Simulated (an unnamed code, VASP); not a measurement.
TiO2 in VASP and in the unnamed code

File POSCAR:

```
TiO2
1.0
    4.5585493862      0.0000000000      0.0000000000
    0.0000000000      4.5585493862      0.0000000000
    0.0000000000      0.0000000000      2.9421024609
Ti O
2 4
Direct
    0.5000000000      0.5000000000      0.0000000000
    0.0000000000      0.0000000000      0.5000000000
    0.6960592986      0.6960592986      0.5000000000
    0.8039407014      0.1960592986      0.0000000000
    0.1960592986      0.8039407014      0.0000000000
    0.3039407014      0.3039407014      0.5000000000
```

INCAR.step1

```
ALGO     = Normal         # electronic algorithm
EDIFF    = 1E-4           # SCF threshold, eV
ENCUT    = 520            # plane-wave cutoff, eV
GGA      = PE             # functional
ISMEAR   = 0              # smearing method
LASPH    = T              # aspherical terms in the spheres
LCHARG   = F              # write CHGCAR
LREAL    = F              # projectors in reciprocal space
LWAVE    = T              # write WAVECAR
NBANDS   = 33             # bands
NELM     = 80             # most SCF steps
PREC     = Accurate       # precision mode
SIGMA    = 0.02           # smearing width, eV
```

INCAR.step2

```
ALGO     = Normal         # electronic algorithm
EDIFF    = 1E-6           # SCF threshold, eV
ENCUT    = 520            # plane-wave cutoff, eV
ISIF     = 2              # what is computed and relaxed
ISMEAR   = 0              # smearing method
ISTART   = 1            
LASPH    = T              # aspherical terms in the spheres
LCHARG   = F              # write CHGCAR
LMIXTAU  = T            
LREAL    = F              # projectors in reciprocal space
LWAVE    = F              # write WAVECAR
METAGGA  = R2SCAN         # meta-GGA
NBANDS   = 33             # bands
NELM     = 80             # most SCF steps
PREC     = Accurate       # precision mode
SIGMA    = 0.02           # smearing width, eV
```

Contents of KPOINTS:

```
k-points
0
Gamma
  6 6 10
```

Input for the unnamed code:

```yaml
crystal:
  lattice:
    - [4.5585493862, 0.0, 0.0]
    - [0.0, 4.5585493862, 0.0]
    - [0.0, 0.0, 2.9421024609]
  atoms:
    - { symbol: Ti, position: [0.5, 0.5, 0.0] }
    - { symbol: Ti, position: [0.0, 0.0, 0.5] }
    - { symbol: O, position: [0.6960592986, 0.6960592986, 0.5] }
    - { symbol: O, position: [0.8039407014, 0.1960592986, 0.0] }
    - { symbol: O, position: [0.1960592986, 0.8039407014, 0.0] }
    - { symbol: O, position: [0.3039407014, 0.3039407014, 0.5] }
basis:
  ecutwfc: 500
kpoints:
  mp_grid: { grid: [6, 6, 10] }
  band_path: { path: [VBM, CBM], npoints: 2 }
hamiltonian:
  xc: r2scan
scf:
  occupations: { method: gaussian, width: 0.02 }
output:
  forces: true
  stress: true
  eigenvalues: true
checkpoint:
  read: start.run
  write: ck
  compress: false
  write_wavefunctions: false
  write_every: 100000
```

Alike in both runs: task single point; functional r2SCAN; k mesh 6 × 6 × 10; occupations gaussian, width 0.02 eV; no spin polarisation.

|  | VASP | unnamed code |
| --- | --- | --- |
| version | VASP 6.6.1 | unnamed code |
| potentials or method | VASP PAW PBE potentials, release 64 (Ti_sv, O) | scalar-relativistic, plane waves, PAW |
| plane-wave cutoff (eV) | 520 | 500 |
| valence electrons in the cell | 48 | 48 |

The unnamed code gave:

| Item | Value |
| --- | --- |
| gap on the k mesh at the Fermi level (eV) | 2.24 |
| least direct gap on the mesh (eV) | 2.24 |
| pressure (GPa) | 5.0 |
| traceless stress, the component that is largest in VASP (GPa) | -0.01 |
| rms of the force components (eV/Å) | 0.001 |

Q: Which values does VASP return?

A: gap on the k mesh at the Fermi level (eV): 2.25; least direct gap on the mesh (eV): 2.25; pressure (GPa): 6.4; traceless stress, the component that is largest in VASP (GPa): 0.44; rms of the force components (eV/Å): 0.015.

VASP's potentials were made for PBE, not for r2SCAN. Atom by atom the forces differ by 0.014 eV/Å (rms over components). The functional is the same, so the differences come from potentials, cutoffs and numerics.

Time and hardware:

|  | VASP | unnamed code |
| --- | --- | --- |
| wall time | not given | 31 s |
| run on | 1 core | 1 thread |
| processor | AMD EPYC 7571 | Arm Neoverse V1 |
| launch command | `mpirun -np 1 vasp_std > vasp.out` | `dft run input.yaml --threads 1 --pin off --max-ram 2560MiB --backend cpu --events-out ev --progress --plain --runs-dir out` |

Each time is that of a single run on a shared host, so it is rough. A time includes anything else that the run computed. The unnamed code was a development build.
